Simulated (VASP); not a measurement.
A run of VASP 6.6.1 is set up as follows.

Contents of INCAR:

```
ALGO = Normal
EDIFF = 1E-6
EDIFFG = -0.01
ENCUT = 600
GGA = PE
IBRION = 2
ISIF = 3
ISMEAR = 0
ISPIN = 2
LASPH = True
LCHARG = False
LMAXMIX = 4
LORBIT = 11
LREAL = False
LWAVE = False
MAGMOM = 3
NELM = 150
NSW = 80
PREC = Accurate
SIGMA = 0.1
```

Contents of KPOINTS:

```
k-points
0
Gamma
  20 20 20
```

POSCAR

```
Fe
1.0
    0.0000000000      1.8149014050      1.8149014050
    1.8149014050      0.0000000000      1.8149014050
    1.8149014050      1.8149014050      0.0000000000
Fe
1
Direct
    0.0000000000      0.0000000000      0.0000000000
```

Potentials or basis: VASP PAW PBE potentials, release 64 (Fe).

Run with:

```console
$ cat potpaw_PBE.64/Fe/POTCAR > POTCAR
$ mpirun -np 1 vasp_std > vasp.out
```

What does it give for the space group after relaxing (to 0.1 Å)?

Fm-3m (No. 225).

Predict the relaxed volume.

12.04 Å³/atom.

Final structure:
```
Fe
1.0
     0.00000    1.81905    1.81905
     1.81905    0.00000    1.81905
     1.81905    1.81905    0.00000
Fe
1
Direct
  0.00000 0.00000 0.00000
```

Timing: the PBE cell relaxation behind this took 96 s on one MPI rank of AMD EPYC 9R45 (Zen 5). The host was shared with other jobs.
